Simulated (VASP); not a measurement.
# FeO (Fm-3m) in VASP: a series of runs

Runs on FeO. Level: PBE. Tasks: electric field gradients.

Program: VASP 6.6.1. These are calculated values, not measurements. Logs are shortened: lines on timing, memory, paths and dates and some standing lists are left out, and cuts for length are marked.

## Step 1: The cell of the first run

The structure is cubic, space group Fm-3m (No. 225). The conventional cell has a = 4.238 Å, b = 4.238 Å, c = 4.238 Å, α = 90.00°, β = 90.00°, γ = 90.00°. Fe (site symmetry m-3m) has 6 O at 2.12 Å within 2.8 Å. O (site symmetry m-3m) has 6 Fe at 2.12 Å within 2.8 Å.

## Step 2: Electric field gradients, PBE, collinear spin, ferromagnetic start (9.51 Å³/atom)

Input file INCAR:

```
SYSTEM = FeO
  PREC = Accurate
  ENCUT = 520
  EDIFF = 1E-8
  ISMEAR = -1
  SIGMA = 0.03
  LREAL = .False.
  LASPH = .True.
  NELM = 200
  ALGO = Normal
  ISIF = 2
  LWAVE = .False.
  LCHARG = .False.
  ISPIN = 2
  MAGMOM = 3 0
  LORBIT = 11
  LMAXMIX = 4
  GGA = PE
  LEFG = .True.
  NBANDS = 18
  GGA_COMPAT = .False.
```

Input file KPOINTS:

```
Automatic mesh
0
Gamma
  15 15 15
  0 0 0
```

Input file POSCAR:

```
FeO
1.0
    0.0000000000      2.1188607378      2.1188607378
    2.1188607378      0.0000000000      2.1188607378
    2.1188607378      2.1188607378      0.0000000000
Fe O
1 1
Direct
    0.0000000000      0.0000000000      0.0000000000
    0.5000000000      0.5000000000      0.5000000000
```

Potentials or basis: VASP PAW PBE potentials, release 64 (Fe, O).

Launch:

```sh
$ cat potpaw_PBE.64/Fe/POTCAR potpaw_PBE.64/O/POTCAR > POTCAR
$ mpirun -np 1 vasp_std > vasp.out
```

OUTCAR:

```text
SYSTEM = FeO
   PREC = Accurate
   ENCUT = 520
   EDIFF = 1E-8
   ISMEAR = -1
   LREAL = .False.
   LASPH = .True.
   NELM = 200
   ISIF = 2
   ISPIN = 2
   LORBIT = 11
   GGA = PE

 ion  position               nearest neighbor table
   1  0.000  0.000  0.000-   2 2.12   2 2.12   2 2.12   2 2.12   2 2.12   2 2.12
   2  0.500  0.500  0.500-   1 2.12   1 2.12   1 2.12   1 2.12   1 2.12   1 2.12

  LATTYP: Found a face centered cubic cell.
 ALAT       =     4.2377214756

  Lattice vectors:

 A1 = (   0.0000000000,   2.1188607378,   2.1188607378)
 A2 = (   2.1188607378,   0.0000000000,   2.1188607378)
 A3 = (   2.1188607378,   2.1188607378,   0.0000000000)

Analysis of symmetry for initial positions (statically):
=====================================================================
 Subroutine PRICEL returns:
 Original cell was already a primitive cell.

 Routine SETGRP: Setting up the symmetry group for a
 face centered cubic supercell.

 Subroutine GETGRP returns: Found 48 space group operations
 (whereof 48 operations were pure point group operations)
 out of a pool of 48 trial point group operations.

The static configuration has the point symmetry O_h .

Analysis of symmetry for dynamics (positions and initial velocities):
=====================================================================
 Subroutine PRICEL returns:
 Original cell was already a primitive cell.

 Routine SETGRP: Setting up the symmetry group for a
 face centered cubic supercell.

 Subroutine GETGRP returns: Found 48 space group operations
 (whereof 48 operations were pure point group operations)
 out of a pool of 48 trial point group operations.

The dynamic configuration has the point symmetry O_h .

Analysis of structural, dynamic, and magnetic symmetry:
=====================================================================
 Subroutine PRICEL returns:
 Original cell was already a primitive cell.

 Routine SETGRP: Setting up the symmetry group for a
 face centered cubic supercell.

 Subroutine GETGRP returns: Found 48 space group operations
 (whereof 48 operations were pure point group operations)
 out of a pool of 48 trial point group operations.

[... 163 lines left out ...]
      6       2.8376      1.00000
[... 493 lines left out ...]
     17      32.1229      0.00000
     18      33.1710      0.00000

 [... further k-points ...]

 spin component 2

 k-point     1 :       0.0000    0.0000    0.0000
  band No.  band energies     occupation
      1     -13.8295      1.00000
      2       3.3738      1.00000
      3       3.3738      1.00000
      4       3.3738      1.00000
      5       5.9615      1.00000
      6       5.9617      1.00000
[... 493 lines left out ...]
     17      33.4327      0.00000
     18      34.4643      0.00000

 [... further k-points ...]

------------------------ aborting loop because EDIFF is reached ----------------------------------------

  FORCE on cell =-STRESS in cart. coord.  units (eV):
  Direction    XX          YY          ZZ          XY          YZ          ZX
  --------------------------------------------------------------------------------------
  -------------------------------------------------------------------------------------
  Total        1.2570838      1.2570838      1.2570838      0.0000000      0.0000000      0.0000000
  in kB      105.8613860    105.8613860    105.8613860      0.0000000      0.0000000      0.0000000
  external PRESSURE =     105.8613860 kB  Pullay stress =       0.0000000 kB

 VOLUME and BASIS-vectors are now :
 -----------------------------------------------------------------------------
  energy-cutoff  :      520.00
  volume of cell :       19.03
      direct lattice vectors                 reciprocal lattice vectors
     0.000000000  2.118860738  2.118860738    -0.235975867  0.235975867  0.235975867
     2.118860738  0.000000000  2.118860738     0.235975867 -0.235975867  0.235975867
     2.118860738  2.118860738  0.000000000     0.235975867  0.235975867 -0.235975867

 POSITION                                       TOTAL-FORCE (eV/Angst)
 -----------------------------------------------------------------------------------
      0.00000      0.00000      0.00000         0.000000      0.000000      0.000000
      2.11886      2.11886      2.11886        -0.000000     -0.000000     -0.000000
 -----------------------------------------------------------------------------------
    total drift:                                0.000000     -0.000000     -0.000000

  FREE ENERGIE OF THE ION-ELECTRON SYSTEM (eV)
  ---------------------------------------------------
  free  energy   TOTEN  =       -14.9011944028 eV

  energy  without entropy=      -14.8978186142  energy(sigma->0) =      -14.89950651

 Electric field gradients (V/A^2)
---------------------------------------------------------------------
 ion       V_xx      V_yy      V_zz      V_xy      V_xz      V_yz
---------------------------------------------------------------------
   1      -0.000    -0.000    -0.000    -0.000    -0.000    -0.000
   2      -0.000     0.000    -0.000    -0.002    -0.002    -0.002
---------------------------------------------------------------------

 Electric field gradients after diagonalization (V/A^2)
 (convention: |V_zz| > |V_xx| > |V_yy|)
----------------------------------------------------------------------
 ion       V_xx      V_yy      V_zz     asymmetry (V_yy - V_xx)/ V_zz
----------------------------------------------------------------------
   1       0.000     0.000    -0.000       0.000
   2       0.002     0.002    -0.004       0.000
----------------------------------------------------------------------

           NMR quadrupolar parameters

 Cq : quadrupolar parameter    Cq=e*Q*V_zz/h
 eta: asymmetry parameters     (V_yy - V_xx)/ V_zz
 Q  : nuclear electric quadrupole moment in mb (millibarn)
----------------------------------------------------------------------
 ion       Cq(MHz)       eta       Q (mb)
----------------------------------------------------------------------
   1      -0.000       0.000       1.000
   2      -0.000       0.000       1.000
----------------------------------------------------------------------

 total charge

# of ion       s       p       d       tot
------------------------------------------
    1        0.302   0.395   6.124   6.821
    2        1.557   3.466   0.000   5.023
--------------------------------------------------
tot          1.859   3.861   6.124  11.843

 magnetization (x)

# of ion       s       p       d       tot
------------------------------------------
    1        0.027   0.022   3.561   3.611
    2        0.032   0.280   0.000   0.312
--------------------------------------------------
tot          0.059   0.303   3.561   3.923
```

OSZICAR:

```text
N       E                     dE             d eps       ncg     rms          rms(c)
DAV:   1     0.663017478997E+02    0.66302E+02   -0.67457E+03  9436   0.910E+02
DAV:   2    -0.130394241880E+02   -0.79341E+02   -0.68002E+02  8808   0.205E+02
DAV:   3    -0.172157165037E+02   -0.41763E+01   -0.40635E+01  9896   0.501E+01
DAV:   4    -0.172450790272E+02   -0.29363E-01   -0.29344E-01 10632   0.399E+00
DAV:   5    -0.172452665140E+02   -0.18749E-03   -0.18748E-03 10260   0.330E-01    0.179E+01
DAV:   6    -0.154836378292E+02    0.17616E+01   -0.13670E+01 11574   0.547E+01    0.195E+01
DAV:   7    -0.149283793507E+02    0.55526E+00   -0.25331E+00 11150   0.314E+01    0.101E+01
DAV:   8    -0.149194123283E+02    0.89670E-02   -0.13867E-01 10880   0.411E+00    0.568E+00
DAV:   9    -0.149017200668E+02    0.17692E-01   -0.63841E-02 13650   0.386E+00    0.114E+00
DAV:  10    -0.149005155222E+02    0.12045E-02   -0.17907E-02 11618   0.273E+00    0.257E-01
DAV:  11    -0.149011619253E+02   -0.64640E-03   -0.22922E-03 10798   0.423E-01    0.634E-02
DAV:  12    -0.149011783396E+02   -0.16414E-04   -0.42629E-05 10364   0.710E-02    0.418E-02
DAV:  13    -0.149011919169E+02   -0.13577E-04   -0.10809E-05 11674   0.425E-02    0.152E-02
DAV:  14    -0.149011947134E+02   -0.27965E-05   -0.29318E-06 10620   0.158E-02    0.670E-03
DAV:  15    -0.149011944969E+02    0.21646E-06   -0.24151E-07 12496   0.617E-03    0.222E-03
DAV:  16    -0.149011944207E+02    0.76246E-07   -0.17947E-07 10674   0.372E-03    0.189E-03
DAV:  17    -0.149011943989E+02    0.21780E-07   -0.42089E-08 10504   0.288E-03    0.566E-04
DAV:  18    -0.149011944028E+02   -0.38783E-08   -0.11995E-08  5460   0.120E-03
   1 F= -.14901194E+02 E0= -.14899507E+02  d E =-.337579E-02  mag=     3.9999
```

stdout:

```text
POSCAR found type information on POSCAR FeO
 POSCAR found :  2 types and       2 ions
 scaLAPACK will be used
 LDA part: xc-table for (Slater+PW92), standard interpolation
 POSCAR, INCAR and KPOINTS ok, starting setup
 FFT: planning ... GRIDC
 FFT: planning ... GRID_SOFT
 FFT: planning ... GRID
 WAVECAR not read
 entering main loop
ion   1

ion   2
```

Wall time 78 s (1 thread of Intel Xeon (Emerald Rapids), shared host); peak memory 0.19 GiB.

What came out:

```
Free energy                                           : -14.9012 eV
Pressure                                              : 10.6 GPa
Band gap on the k mesh                                : zero (filled and empty bands overlap)
Net moment                                            : 4.00 μB per cell
Site moments                                          : Fe +3.61; O +0.31 μB
Largest electric field gradient by atom               : under 0.05 V/Å² on every atom
Valence electrons inside the program's atomic spheres : Fe 6.82; O 5.02
```

Levels at points of the mesh, in eV from the Fermi level:
Spin up:
```csv
k point,band 7,band 8,band 9,band 10,band 11,band 12
"(0.00, 0.00, 0.00)",-3.92,-3.68,-3.68,0.40,15.66,17.48
```
Spin down:
```tsv
k point	band 1	band 2	band 3	band 4	band 5	band 6	band 7	band 8	band 9	band 10
(0.00, 0.00, 0.00)	-20.59	-3.39	-3.39	-3.39	-0.80	-0.80	-0.80	0.18	0.18	1.21
```

Caveat: the cell stands under pressure; a cell with one magnetic atom can't hold antiferromagnetic order, which such compounds often take; semilocal functionals often make such compounds metallic where correlation or magnetic order opens a gap, which also shifts bond lengths.

## Step 3: Electric field gradients, PBE, collinear spin, ferromagnetic start (10.51 Å³/atom)

This run uses another cell than the first one, of 10.51 Å³/atom.

Input file INCAR:

```
  PREC = Accurate
  ENCUT = 520
  EDIFF = 1E-8
  ISMEAR = -1
  SIGMA = 0.03
  LREAL = False
  LASPH = True
  NELM = 200
  ALGO = Normal
  ISIF = 2
  LWAVE = False
  LCHARG = False
  ISPIN = 2
  MAGMOM = 3 0
  LORBIT = 11
  LMAXMIX = 4
  GGA = PE
  LEFG = True
  NBANDS = 18
  GGA_COMPAT = False
```

Input file KPOINTS:

```
regular mesh
0
Gamma
  15 15 15
```

Input file POSCAR:

```
FeO
1.0
    0.0000000000      2.1907407075      2.1907407075
    2.1907407075      0.0000000000      2.1907407075
    2.1907407075      2.1907407075      0.0000000000
Fe O
1 1
Direct
    0.0000000000      0.0000000000      0.0000000000
    0.5000000000      0.5000000000      0.5000000000
```

Potentials or basis: VASP PAW PBE potentials, release 64 (Fe, O).

Launch:

```sh
$ cat potpaw_PBE.64/Fe/POTCAR potpaw_PBE.64/O/POTCAR > POTCAR
$ mpirun -np 1 vasp_std > vasp.out
```

OUTCAR:

```text
PREC = Accurate
   ENCUT = 520
   EDIFF = 1E-8
   ISMEAR = -1
   LREAL = False
   LASPH = True
   NELM = 200
   ISIF = 2
   ISPIN = 2
   LORBIT = 11
   GGA = PE

 ion  position               nearest neighbor table
   1  0.000  0.000  0.000-   2 2.19   2 2.19   2 2.19   2 2.19   2 2.19   2 2.19
   2  0.500  0.500  0.500-   1 2.19   1 2.19   1 2.19   1 2.19   1 2.19   1 2.19

  LATTYP: Found a face centered cubic cell.
 ALAT       =     4.3814814150

  Lattice vectors:

 A1 = (   0.0000000000,   2.1907407075,   2.1907407075)
 A2 = (   2.1907407075,   0.0000000000,   2.1907407075)
 A3 = (   2.1907407075,   2.1907407075,   0.0000000000)

Analysis of symmetry for initial positions (statically):
=====================================================================
 Subroutine PRICEL returns:
 Original cell was already a primitive cell.

 Routine SETGRP: Setting up the symmetry group for a
 face centered cubic supercell.

 Subroutine GETGRP returns: Found 48 space group operations
 (whereof 48 operations were pure point group operations)
 out of a pool of 48 trial point group operations.

The static configuration has the point symmetry O_h .

Analysis of symmetry for dynamics (positions and initial velocities):
=====================================================================
 Subroutine PRICEL returns:
 Original cell was already a primitive cell.

 Routine SETGRP: Setting up the symmetry group for a
 face centered cubic supercell.

[... 1191 lines left out ...]
  Direction    XX          YY          ZZ          XY          YZ          ZX
  --------------------------------------------------------------------------------------
  -------------------------------------------------------------------------------------
  Total       -1.0935518     -1.0935518     -1.0935518      0.0000000      0.0000000      0.0000000
  in kB      -83.3195697    -83.3195697    -83.3195697      0.0000000      0.0000000      0.0000000
  external PRESSURE =     -83.3195697 kB  Pullay stress =       0.0000000 kB

 VOLUME and BASIS-vectors are now :
 -----------------------------------------------------------------------------
  energy-cutoff  :      520.00
  volume of cell :       21.03
      direct lattice vectors                 reciprocal lattice vectors
     0.000000000  2.190740707  2.190740707    -0.228233309  0.228233309  0.228233309
     2.190740707  0.000000000  2.190740707     0.228233309 -0.228233309  0.228233309
     2.190740707  2.190740707  0.000000000     0.228233309  0.228233309 -0.228233309

 POSITION                                       TOTAL-FORCE (eV/Angst)
 -----------------------------------------------------------------------------------
      0.00000      0.00000      0.00000        -0.000000      0.000000      0.000000
      2.19074      2.19074      2.19074         0.000000     -0.000000     -0.000000
 -----------------------------------------------------------------------------------
    total drift:                                0.000000     -0.000000      0.000000

  FREE ENERGIE OF THE ION-ELECTRON SYSTEM (eV)
  ---------------------------------------------------
  free  energy   TOTEN  =       -14.9067009774 eV

  energy  without entropy=      -14.9026522581  energy(sigma->0) =      -14.90467662

 Electric field gradients (V/A^2)
---------------------------------------------------------------------
 ion       V_xx      V_yy      V_zz      V_xy      V_xz      V_yz
---------------------------------------------------------------------
   1      -0.000    -0.000    -0.000    -0.002    -0.002    -0.002
   2      -0.000     0.000    -0.000    -0.001    -0.001    -0.001
---------------------------------------------------------------------

 Electric field gradients after diagonalization (V/A^2)
 (convention: |V_zz| > |V_xx| > |V_yy|)
----------------------------------------------------------------------
 ion       V_xx      V_yy      V_zz     asymmetry (V_yy - V_xx)/ V_zz
----------------------------------------------------------------------
   1       0.002     0.002    -0.003       0.000
   2       0.001     0.001    -0.002       0.000
----------------------------------------------------------------------

           NMR quadrupolar parameters

 Cq : quadrupolar parameter    Cq=e*Q*V_zz/h
 eta: asymmetry parameters     (V_yy - V_xx)/ V_zz
 Q  : nuclear electric quadrupole moment in mb (millibarn)
----------------------------------------------------------------------
 ion       Cq(MHz)       eta       Q (mb)
----------------------------------------------------------------------
   1      -0.000       0.000       1.000
   2      -0.000       0.000       1.000
----------------------------------------------------------------------

 total charge

# of ion       s       p       d       tot
------------------------------------------
    1        0.274   0.327   6.054   6.655
    2        1.556   3.412   0.000   4.968
--------------------------------------------------
tot          1.831   3.739   6.054  11.624

 magnetization (x)

# of ion       s       p       d       tot
------------------------------------------
    1        0.027   0.020   3.579   3.625
    2        0.028   0.264   0.000   0.292
--------------------------------------------------
tot          0.055   0.284   3.579   3.918
```

Run time: 78 s. Hardware: 1 thread of Intel Xeon (Emerald Rapids), shared host; peak memory 0.2 GiB.

Results:

```yaml
Free_energy: -14.9067 eV
Pressure: -8.3 GPa
Band_gap_on_the_k_mesh: zero (filled and empty bands overlap)
Net_moment: 4.00 μB per cell
Site_moments: Fe +3.62; O +0.29 μB
Largest_electric_field_gradient_by_atom: under 0.05 V/Å² on every atom
Valence_electrons_inside_the_program's_atomic_spheres: Fe 6.66; O 4.97
```

Levels at points of the mesh, in eV from the Fermi level:
Spin up:
```tsv
k point	band 5	band 6	band 7	band 8	band 9	band 10	band 11	band 12	band 13	band 14
(0.00, 0.00, 0.00)	-3.67	-3.67	-3.62	-3.62	-3.62	-0.16	15.30	16.64	16.64	16.64
```
Spin down:
```tsv
k point	band 3	band 4	band 5	band 6	band 7	band 8
(0.00, 0.00, 0.00)	-3.08	-3.08	-0.67	-0.67	-0.67	0.21
```

Caveat: the cell stands under tension; a cell with one magnetic atom can't hold antiferromagnetic order, which such compounds often take; semilocal functionals often make such compounds metallic where correlation or magnetic order opens a gap, which also shifts bond lengths. With open d or f shells a metallic result of PBE can be an artefact of self-interaction; +U or a hybrid may open a gap.
